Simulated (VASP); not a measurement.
Wanted: the native input for a VASP 6.6.1 run.

```
Task                   : single point
Functional             : PBEsol
Potentials or basis    : VASP PAW PBE potentials, release 64 (Fe)
Cutoff                 : 520 eV
k mesh                 : 20 × 20 × 6
Occupations            : fermi-dirac, width 0.1 eV
Spin                   : no spin polarisation
Dipole correction      : no
Further INCAR settings : ALGO = Normal; EDIFF = 1e-07; NBANDS = 24
```

The structure of Fe lies in POSCAR:

```
Fe
1.0
    2.3531623478      0.0000000000      0.0000000000
   -1.1765811739      2.0378983724      0.0000000000
    0.0000000000      0.0000000000      7.5748042672
Fe
4
Direct
    0.0000000000      1.0000000000      0.0000000000
    0.0000000000      1.0000000000      0.5000000000
    0.3333333333      0.6666666667      0.2500000000
    0.6666666667      0.3333333333      0.7500000000
```

This isn't the form of Fe at room conditions, which is bcc.

One way to write it, as run:

INCAR

```
ALGO = Normal
EDIFF = 1E-7
ENCUT = 520
GGA = PS
ISIF = 2
ISMEAR = -1
LASPH = True
LCHARG = True
LELF = True
LREAL = False
LVHAR = True
LWAVE = False
NBANDS = 24
NELM = 60
PREC = Accurate
SIGMA = 0.1
```

KPOINTS

```
k-points
0
Gamma
  20 20 6
```

Potentials or basis: VASP PAW PBE potentials, release 64 (Fe).

Launch:

```sh
$ cat potpaw_PBE.64/Fe/POTCAR > POTCAR
$ mpirun -np 1 vasp_std > vasp.out
```

It gave:

The pressure is 31.5 GPa and the band gap on the k mesh is zero (bands 16 and 17 overlap by 2.03 eV).

Caveat: the cell stands under pressure; the PAW data sets were made with another functional, which shifts forces and pressure a little; the run has no spin polarisation.

Run time: 2.1 min on 1 thread of Intel(R) Xeon(R) Platinum 8375C CPU @ 2.90GHz (Ice Lake) (shared host), peak memory 0.24 GiB.
